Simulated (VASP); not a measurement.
Runs of VASP 6.6.1 on LuSe. The structure is that of space group Fm-3m (No. 225), or close to it. The cells are those of the table. 

| cell | gap on the mesh (eV) | pressure (GPa) |
| --- | --- | --- |
| a = 3.818 Å, angles 60.0°, 2 atoms | none | 9.9 |
| a = 3.977 Å, angles 60.0°, 2 atoms | none | (b) |
| a = 4.003 Å, angles 60.0°, 2 atoms | none | -4.4 |
| a = 3.899 Å, angles 60.0°, 2 atoms | none | (a) |
| a = 3.952 Å, angles 60.0°, 2 atoms | none | -1.4 |
| a = 3.845, b = 3.845, c = 3.767 Å, angles 60.7, 60.7, 58.7°, 2 atoms | none | 10.4 |
| a = 3.845 Å, angles 60.0°, 2 atoms | none | (c) |
| a = 3.873 Å, angles 60.0°, 2 atoms | none | 4.7 |

Alike in all rows: task single point; level PBEsol; potentials or basis VASP PAW PBE potentials, release 64 (Lu, Se); no spin polarisation; k mesh 16 × 16 × 16; cutoff (eV) 520; smearing gaussian 0.15 eV.

Question: Estimate the missing entries.

Answer: (a) 2.4; (b) -3.0; (c) 7.1.

Caveats: the PAW data sets were made with another functional, which shifts forces and pressure a little; spin-orbit coupling is left out, which moves the levels of the heavy elements; an odd number of electrons without spin polarisation forces a metal; a magnetic or distorted state may lie lower; the cell stands under pressure (at least some runs); the cell stands under tension (at least some runs); the stress differs along the axes, from 2 to 14 GPa (at least some runs).

A k mesh can miss the band edges, and the runs leave out spin-orbit coupling on Lu, Se.

A gap of «none» marks levels without a gap at the run's occupations.

Run times: 8 timed runs behind this (PBEsol single point; inputs of 2 atoms) needed 2.7 to 7.1 min of wall time each (median 3.1 min), on one MPI rank of Intel Xeon Platinum 8175M (Skylake/Cascade Lake). Launch command: `mpirun -np 1 vasp_std > vasp.out`. The hosts were shared, so the times are rough.
